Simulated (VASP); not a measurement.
CmAs:

```xyz
4
Lattice="5.9409 2.9705 2.9705 2.9705 5.9409 2.9705 2.9705 2.9705 5.9409" Properties=species:S:1:pos:R:3 pbc="T T T"
Cm    0.0000    0.0000    0.0000
Cm    5.9409    5.9409    5.9409
As    2.9705    2.9705    2.9705
As    8.9114    8.9114    8.9114
```

Base run:

| Item | Value |
| --- | --- |
| Program | VASP 6.6.1 |
| Functional | r2SCAN |
| Potentials or basis | VASP PAW PBE potentials, release 64 (Cm, As) |
| Cutoff | 520 eV |
| k mesh | 6 × 6 × 6 |
| Occupations | fermi-dirac, width 0.0398 eV |
| Spin | collinear spin |
| Starting moments | [7.0, -7.0, 0.0, 0.0] μB |
| Hubbard terms | Cm f U = 5.6 eV |

Its results: band gap on the k mesh zero (filled and empty bands overlap); pressure 1.5 GPa; net moment 0.00 μB per cell; site moments Cm +6.74, -6.74; As +0.00 μB.

Problem. The run is repeated on the same cell with these changes: further incar settings from ALGO = Normal; EDIFF = 1e-06; NBANDS = 35 to ALGO = Normal; EDIFF = 1e-07; NBANDS = 35; moments at the start from [7.0, -7.0, 0.0, 0.0] to [7.0, 7.0, 0.0, 0.0]. What comes out?

Solution. Band gap on the k mesh zero (filled and empty bands overlap); pressure 1.4 GPa; net moment 14.01 μB per cell; site moments Cm +6.70; As -0.13 μB.

Caveats: the magnetic or orbital state may not be the lowest; the PAW data sets were made with another functional, which shifts forces and pressure a little; spin-orbit coupling is left out, which moves the levels of the heavy elements; the U is typed as a test and isn't derived for this compound.

Cost: of two timed runs behind this (r2SCAN+U single point; inputs of 4 atoms), the shorter took 35 min of wall time and the longer 49 min, on one MPI rank of AMD EPYC 9R45 (Zen 5) or Intel Xeon Platinum 8488C (Sapphire Rapids). Launch command: `mpirun -np 1 vasp_std > vasp.out`. The hosts were shared with other jobs, which can slow a run.
